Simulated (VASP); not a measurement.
TaSi2:

```
CELL_PARAMETERS angstrom
4.78000 0.00000 0.00000
-2.39000 4.13960 0.00000
0.00000 0.00000 6.56400
ATOMIC_POSITIONS crystal
Ta 0.00000 0.50000 0.16667
Ta 0.50000 0.50000 0.83333
Ta 0.50000 0.00000 0.50000
Si 0.33330 0.16665 0.16667
Si 0.16665 0.83335 0.83333
Si 0.83335 0.66670 0.50000
Si 0.66670 0.83335 0.16667
Si 0.83335 0.16665 0.83333
Si 0.16665 0.33330 0.50000
```

* Program: VASP 6.6.1
* Task: relaxation of cell and atoms
* Functional: PBE
* Potentials or basis: VASP PAW PBE potentials, release 64 (Ta_pv, Si)
* Cutoff: 600 eV
* k mesh: 7 × 7 × 4
* Occupations: fermi-dirac, width 0.05 eV
* Spin: no spin polarisation

At the start: pressure 3.6 GPa; volume 14.43 Å³/atom.

Task: How do energy, volume and symmetry change on relaxing?

Result: Over 7 steps the energy falls by 19.1 meV/atom and the volume is 14.66 Å³/atom (+1.6 %); space group P6_222 (No. 180, to 0.1 Å) before and after.

The path:
```tsv
step	energy change (eV)	largest force (eV/Å)	pressure (GPa)	volume (Å³)
1	0.0000	0.7898	3.64	129.88
2	-0.0682	0.2499	-5.54	136.13
3	-0.1043	0.4432	-2.37	133.76
4	-0.1698	0.0504	-0.19	132.03
5	-0.1705	0.0007	0.10	131.83
6	-0.1715	0.0055	0.03	131.96
7	-0.1716	0.0034	0.06	131.92
```

Final structure:
```
Ta Si
1.0
     4.80085    0.00000    0.00000
    -2.40043    4.15766    0.00000
     0.00000    0.00000    6.60913
Ta Si
3 6
Direct
  0.00000 0.50000 0.16667
  0.50000 0.50000 0.83333
  0.50000 0.00000 0.50000
  0.31858 0.15929 0.16667
  0.15929 0.84071 0.83333
  0.84071 0.68142 0.50000
  0.68142 0.84071 0.16667
  0.84071 0.15929 0.83333
  0.15929 0.31858 0.50000
```

Caveat: an odd number of electrons without spin polarisation forces a metal; a magnetic or distorted state may lie lower.

Timing: the PBE cell relaxation behind this (9 atoms in its input) took 5.9 min of wall time on one MPI rank of AMD EPYC 9R45 (Zen 5). The command was `mpirun -np 1 vasp_std > vasp.out`. The host was shared, so the time is rough.
